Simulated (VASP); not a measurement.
# Cr (P6_3/mmc) in VASP: further runs

Cr is run at these levels: LDA; tasks: single point.

All numbers are computed with VASP 6.6.1; they aren't measurements. Logs are shortened: lines on timing, memory, paths and dates and some standing lists are left out, and cuts for length are marked.

## (1) The cell of the first run

Symmetry: P6_3/mmc, No. 194, hexagonal system. Conventional cell: a = 2.499 Å, b = 2.499 Å, c = 4.458 Å, α = 90.00°, β = 90.00°, γ = 120.00°. Cr (site symmetry -6m2) has 12 Cr at 2.50 to 2.66 Å within 3.3 Å.

## (2) Single point, LDA (volume scaled by 1.08)

Contents of INCAR:

```
PREC = Accurate
ENCUT = 520
EDIFF = 1E-7
ISMEAR = -1
SIGMA = 0.1
LREAL = F
LASPH = T
NELM = 100
ALGO = Normal
ISIF = 2
LWAVE = F
LCHARG = T
GGA = CA
LELF = T
LVHAR = T
NBANDS = 19
```

Contents of KPOINTS:

```
Automatic mesh
0
Gamma
  17 17 8
```

Contents of POSCAR:

```
Cr
1.0
    2.4993093034      0.0000000000      0.0000000000
   -1.2496546517      2.1644653487      0.0000000000
    0.0000000000      0.0000000000      4.4583140606
Cr
2
Direct
    0.3333333333      0.6666666667      0.2500000000
    0.6666666667      0.3333333333      0.7500000000
```

Potentials or basis: VASP PAW LDA potentials, release 64 (Cr_pv).

Launch:

```bash
$ cat potpaw_LDA.64/Cr_pv/POTCAR > POTCAR
$ mpirun -np 1 vasp_std > vasp.out
```

OUTCAR:

```text
PREC = Accurate
   ENCUT = 520
   EDIFF = 1E-7
   ISMEAR = -1
   LREAL = F
   LASPH = T
   NELM = 100
   ISIF = 2
   GGA = CA

 ion  position               nearest neighbor table
   1  0.333  0.667  0.250-   2 2.66   2 2.66   2 2.66   2 2.66   2 2.66   2 2.66
   2  0.667  0.333  0.750-   1 2.66   1 2.66   1 2.66   1 2.66   1 2.66   1 2.66

  LATTYP: Found a hexagonal cell.
 ALAT       =     2.4993093034
 C/A-ratio  =     1.7838184552

  Lattice vectors:

 A1 = (   2.4993093034,   0.0000000000,   0.0000000000)
 A2 = (  -1.2496546517,   2.1644653487,   0.0000000000)
 A3 = (   0.0000000000,   0.0000000000,   4.4583140606)

Analysis of symmetry for initial positions (statically):
=====================================================================
 Subroutine PRICEL returns:
 Original cell was already a primitive cell.

 Routine SETGRP: Setting up the symmetry group for a
 hexagonal supercell.

 Subroutine GETGRP returns: Found 24 space group operations
 (whereof 12 operations were pure point group operations)
 out of a pool of 24 trial point group operations.

The static configuration has the point symmetry D_3d.
 The point group associated with its full space group is D_6h.

Analysis of symmetry for dynamics (positions and initial velocities):
=====================================================================
 Subroutine PRICEL returns:
 Original cell was already a primitive cell.

 Routine SETGRP: Setting up the symmetry group for a
 hexagonal supercell.

 Subroutine GETGRP returns: Found 24 space group operations
 (whereof 12 operations were pure point group operations)
 out of a pool of 24 trial point group operations.

The dynamic configuration has the point symmetry D_3d.
 The point group associated with its full space group is D_6h.

 Subroutine INISYM returns: Found 24 space group operations
 (whereof 12 operations are pure point group operations),
 and found     1 'primitive' translations

----------------------------------------------------------------------------------------

                                     Primitive cell

  volume of cell :      24.1180

  direct lattice vectors                    reciprocal lattice vectors
     2.499309303  0.000000000  0.000000000     0.400110542  0.231003929  0.000000000
    -1.249654652  2.164465349  0.000000000     0.000000000  0.462007858  0.000000000
     0.000000000  0.000000000  4.458314061     0.000000000  0.000000000  0.224300035

  length of vectors
     2.499309303  2.499309303  4.458314061     0.462007858  0.462007858  0.224300035

  position of ions in fractional coordinates (direct lattice)
     0.333333333  0.666666667  0.250000000
     0.666666667  0.333333333  0.750000000

  ion indices of the primitive-cell ions
   primitive index   ion index
                 1           1
                 2           2

----------------------------------------------------------------------------------------

 KPOINTS: Automatic mesh

Automatic generation of k-mesh.
 Grid dimensions read from file:
 generate k-points for:   17   17    8

 Generating k-lattice:

  Cartesian coordinates                     Fractional coordinates (reciprocal lattice)
     0.023535914  0.013588466  0.000000000     0.058823529 -0.000000000  0.000000000
     0.000000000  0.027176933  0.000000000     0.000000000  0.058823529  0.000000000
     0.000000000  0.000000000  0.028037504     0.000000000  0.000000000  0.125000000

  Length of vectors
     0.027176933  0.027176933  0.028037504

  Shift w.r.t. Gamma in fractional coordinates (k-lattice)
     0.000000000  0.000000000  0.000000000

 Subroutine IBZKPT returns following result:
 ===========================================

 Found    165 irreducible k-points:

 Following reciprocal coordinates:
            Coordinates               Weight
  0.000000  0.000000  0.000000      1.000000
  0.058824  0.000000  0.000000      6.000000
  0.117647  0.000000  0.000000      6.000000
  0.176471  0.000000  0.000000      6.000000
  0.235294  0.000000  0.000000      6.000000
  0.294118  0.000000  0.000000      6.000000
[... 16 lines left out ...]
  0.411765  0.117647  0.000000     12.000000
  0.176471  0.176471  0.000000      6.000000
 [... further k-points ...]
   k-points           NKPTS =    165   k-points in BZ     NKDIM =    165   number of bands    NBANDS=     19
   number of dos      NEDOS =    301   number of ions     NIONS =      2
   total plane-waves  NPLWV =  14400
   dimension x,y,z NGX =    20 NGY =   20 NGZ =   36
   dimension x,y,z NGXF=    40 NGYF=   40 NGZF=   72
   ions per type =               2
   NGX,Y,Z   is equivalent  to a cutoff of  13.30, 13.30, 13.42 a.u.
   NGXF,Y,Z  is equivalent  to a cutoff of  26.61, 26.61, 26.85 a.u.
 SYSTEM =  unknown system
   PREC   = accura    normal or accurate (medium, high low for compatibility)
   ISTART =      0    job   : 0-new  1-cont  2-samecut
   ICHARG =      2    charge: 1-file 2-atom 10-const
   ISPIN  =      1    spin polarized calculation?
   LNONCOLLINEAR =      F non collinear calculations
   LSORBIT =      F    spin-orbit coupling
   LASPH  =      T    aspherical Exc in radial PAW
   ENCUT  =  520.0 eV  38.22 Ry    6.18 a.u.   4.65  4.65  8.29*2*pi/ulx,y,z
   NELM   =    100;   NELMIN=  2; NELMDL= -5     # of ELM steps
   EDIFF  = 0.1E-06   stopping-criterion for ELM
   LREAL  =      F    real-space projection
   EDIFFG = 0.1E-05   stopping-criterion for IOM
   NSW    =      0    number of steps for IOM
   IBRION =     -1    ionic relax: 0-MD 1-quasi-New 2-CG
   NFREE  =      0    steps in history (QN), initial steepest desc. (CG)
   ISIF   =      2    stress and relaxation
   ISYM   =      2    0-nonsym 1-usesym 2-fastsym
   POTIM  = 0.5000    time-step for ionic-motion
   TEBEG  =    0.0;   TEEND  =   0.0 temperature during run
   PSTRESS=    0.0 pullay stress
   NELECT =      24.0000    total number of electrons
   NUPDOWN=      -1.0000    fix difference up-down
   EMIN   =  10.00;   EMAX   =-10.00  energy-range for DOS
   EFERMI =   0.00;   METHOD = LEGACY
   ISMEAR =    -1;   SIGMA  =   0.10  broadening in eV -4-tet -1-fermi 0-gaus
   EFERMI_NEDOS =   21; number of points for ismear=-14 and -15
   IALGO  =     38    algorithm
   IMIX   =      4    mixing-type and parameters
     AMIX     =   0.40;   BMIX     =  1.00
     AMIX_MAG =   1.60;   BMIX_MAG =  1.00
  volume/ion in A,a.u.               =      12.06        81.38
  Fermi-wavevector in a.u.,A,eV,Ry     =   1.634424  3.088614 36.345825  2.671343
  Thomas-Fermi vector in A             =   2.726066
   LORBIT       =      0    0 simple, 1 ext, 2 COOP (PROOUT), +10 PAW based schemes
   GGA     = CA    functional components
   LHFCALC =     F    Hartree Fock is set to
   AEXX    =    0.0000 exact exchange contribution
   IVDW    =     0    specifies the selected vdW correction
   LEPSILON=     F    determine dielectric tensor
   LRPA    =     F    only Hartree local field effects (RPA)
 non-spin polarized calculation
  energy-cutoff  :      520.00
  volume of cell :       24.12
 maximum number of plane-waves:       666
 NGX is ok and might be reduce to    20
   NGX =  9   NGY =  9   NGZ = 17

 number of electron      24.0000012 magnetization

 Free energy of the ion-electron system (eV)
  ---------------------------------------------------
  ext. energy  EPLUGINS =         0.00000000
  ---------------------------------------------------
  free energy    TOTEN  =       -20.36011956 eV

  energy without entropy =      -20.24943155  energy(sigma->0) =      -20.30477556

 E-fermi :  10.0088     XC(G=0): -13.7295

 val. band max:       10.0069484448   @ k =   0.2353   0.1765   0.1250
 cond. band min:      10.0126222993   @ k =   0.2941   0.1176   0.1250
 fundamental gap:      0.0056738546
 Fermi energy:        10.0087856659

 k-point     1 :       0.0000    0.0000    0.0000
  band No.  band energies     occupation
      1     -32.8480      2.00000
      2     -32.1834      2.00000
      3     -32.0354      2.00000
      4     -32.0354      2.00000
      5     -31.9711      2.00000
      6     -31.9711      2.00000
[... 11 lines left out ...]
     18      12.1331      0.00000
     19      15.6987      0.00000

 k-point     2 :       0.0588    0.0000    0.0000
  band No.  band energies     occupation
      1     -32.8386      2.00000
      2     -32.1843      2.00000
      3     -32.0637      2.00000
      4     -32.0431      2.00000
      5     -32.0000      2.00000
      6     -31.9763      2.00000
[... 11 lines left out ...]
     18      12.5431      0.00000
     19      15.6988      0.00000

 k-point     3 :       0.1176    0.0000    0.0000
  band No.  band energies     occupation
      1     -32.8113      2.00000
      2     -32.1874      2.00000
      3     -32.1449      2.00000
      4     -32.0821      2.00000
      5     -32.0649      2.00000
      6     -31.9913      2.00000
[... 11 lines left out ...]
     18      13.4209      0.00000
     19      15.6987      0.00000

 k-point     4 :       0.1765    0.0000    0.0000
  band No.  band energies     occupation
      1     -32.7684      2.00000
      2     -32.2679      2.00000
      3     -32.2041      2.00000
      4     -32.1934      2.00000
      5     -32.0974      2.00000
      6     -32.0145      2.00000
[... 11 lines left out ...]
     18      14.4799      0.00000
     19      15.6987      0.00000

 k-point     5 :       0.2353    0.0000    0.0000
  band No.  band energies     occupation
      1     -32.7137      2.00000
      2     -32.4160      2.00000
      3     -32.3478      2.00000
      4     -32.2037      2.00000
      5     -32.1358      2.00000
      6     -32.0429      2.00000
[... 11 lines left out ...]
     18      15.6337      0.00000
     19      15.6987      0.00000
[... 334 lines left out ...]
      2     -32.6197      2.00000
      3     -32.5714      2.00000
      4     -32.2590      2.00000
      5     -32.2468      2.00000
      6     -32.1610      2.00000
[... 11 lines left out ...]
     18      15.6988      0.00000
     19      15.7013      0.00000

 k-point    22 :       0.3529    0.1176    0.0000
  band No.  band energies     occupation
      1     -32.7793      2.00000
      2     -32.6949      2.00000
      3     -32.5171      2.00000
      4     -32.2953      2.00000
      5     -32.2718      2.00000
      6     -32.1874      2.00000
[... 11 lines left out ...]
     18      15.6988      0.00000
     19      15.7011      0.00000

 k-point    23 :       0.4118    0.1176    0.0000
  band No.  band energies     occupation
      1     -32.8272      2.00000
      2     -32.7351      2.00000
      3     -32.4815      2.00000
      4     -32.3147      2.00000
      5     -32.2917      2.00000
      6     -32.2016      2.00000
[... 11 lines left out ...]
     18      15.6971      0.00000
     19      15.7008      0.00000

 k-point    24 :       0.1765    0.1765    0.0000
  band No.  band energies     occupation
      1     -32.6377      2.00000
      2     -32.5218      2.00000
      3     -32.5189      2.00000
      4     -32.2232      2.00000
      5     -32.2115      2.00000
      6     -32.1427      2.00000
[... 11 lines left out ...]
     18      15.6987      0.00000
     19      15.7015      0.00000

 [... further k-points ...]

------------------------ aborting loop because EDIFF is reached ----------------------------------------

  FORCE on cell =-STRESS in cart. coord.  units (eV):
  Direction    XX          YY          ZZ          XY          YZ          ZX
  --------------------------------------------------------------------------------------
  -------------------------------------------------------------------------------------
  Total       -2.7915552     -2.7915552     -2.5185878      0.0000000      0.0000000      0.0000000
  in kB     -185.4451606   -185.4451606   -167.3117237      0.0000000      0.0000000      0.0000000
  external PRESSURE =    -179.4006816 kB  Pullay stress =       0.0000000 kB

 VOLUME and BASIS-vectors are now :
 -----------------------------------------------------------------------------
  energy-cutoff  :      520.00
  volume of cell :       24.12
      direct lattice vectors                 reciprocal lattice vectors
     2.499309303  0.000000000  0.000000000     0.400110542  0.231003929  0.000000000
    -1.249654652  2.164465349  0.000000000     0.000000000  0.462007858  0.000000000
     0.000000000  0.000000000  4.458314061     0.000000000  0.000000000  0.224300035

 POSITION                                       TOTAL-FORCE (eV/Angst)
 -----------------------------------------------------------------------------------
     -0.00000      1.44298      1.11458         0.000000     -0.000000      0.000000
      1.24965      0.72149      3.34374        -0.000000      0.000000      0.000000
 -----------------------------------------------------------------------------------
    total drift:                               -0.000000      0.000000     -0.000000

  FREE ENERGIE OF THE ION-ELECTRON SYSTEM (eV)
  ---------------------------------------------------
  free  energy   TOTEN  =       -20.3601195614 eV

  energy  without entropy=      -20.2494315496  energy(sigma->0) =      -20.30477556
```

It took 41 s on 1 thread of Intel Xeon Platinum 8488C (Sapphire Rapids), shared host; peak memory 0.17 GiB.

Results:

```
Free energy            : -20.3601 eV
Pressure               : -17.9 GPa
Band gap on the k mesh : zero (band 12 reaches 10.92 eV, above the bottom of band 13 at 9.68 eV)
```

Levels at points of the mesh, in eV from the Fermi level:
```
           k point  band 8  band 9  band 10  band 11  band 12  band 13  band 14  band 15  band 16  band 17
(0.00, 0.00, 0.00)   -3.98   -1.15    -0.35    -0.35    -0.12    -0.02    -0.02     1.01     1.01     2.12
(0.00, 0.00, 0.50)   -5.52   -1.53    -1.53    -0.33    -0.33    -0.33    -0.33     1.73     1.73     1.73
```

Caveat: the run has no spin polarisation.

(Part 1 of 2 ends here.)
